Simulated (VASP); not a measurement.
Write the native input for VASP 6.6.1 that does the following.

| Quantity | Value |
| --- | --- |
| Task | single point |
| Functional | LDA |
| Potentials or basis | VASP PAW LDA potentials, release 64 (Mg, C) |
| Cutoff | 520 eV |
| k mesh | 9 × 9 × 1 |
| Occupations | gaussian, width 0.1 eV |
| Spin | no spin polarisation |
| Dipole correction | yes |
| Further INCAR settings | ALGO = Normal; EDIFF = 1e-06; NBANDS = 14 |

The structure of Mg4C lies in POSCAR:

```
Mg4C
1.0
    3.1466128692      0.0000000000      0.0000000000
   -1.5733064346      2.7250466806      0.0000000000
    0.0000000000      0.0000000000     23.0605951812
Mg C
4 1
Direct
    0.6666666667      0.3333333333      0.1734560608
    0.3333333333      0.6666666667      0.2827092830
    0.6666666667      0.3333333333      0.3902185408
    0.3333333333      0.6666666667      0.5013138252
    0.3333333333      0.8333333333      0.5894258673
```

These files were run (other wordings do the same):

INCAR

```
SYSTEM = Mg4C
ALGO = Normal ; DIPOL = 0.5 0.5 0.387
EDIFF = 1E-6 ; ENCUT = 520
GGA = CA ; IDIPOL = 3
ISIF = 2 ; ISMEAR = 0
LASPH = .True. ; LCHARG = .False.
LDIPOL = .True. ; LREAL = .False.
LWAVE = .False. ; NBANDS = 14
NELM = 80 ; PREC = Accurate
SIGMA = 0.1
```

KPOINTS

```
k-points
0
Gamma
  9 9 1
  0 0 0
```

Potentials or basis: VASP PAW LDA potentials, release 64 (Mg, C).

The run is started by

```sh
$ cat potpaw_LDA.64/Mg/POTCAR potpaw_LDA.64/C/POTCAR > POTCAR
$ mpirun -np 1 vasp_std > vasp.out
```

Results of the run:

The largest force is 0.548 eV/Å and the band gap on the k mesh is zero (bands 6 and 7 overlap by 0.07 eV).

It took 5 min on 1 thread of AMD EPYC 7R13, with other jobs on the host, peak memory 0.3 GiB.
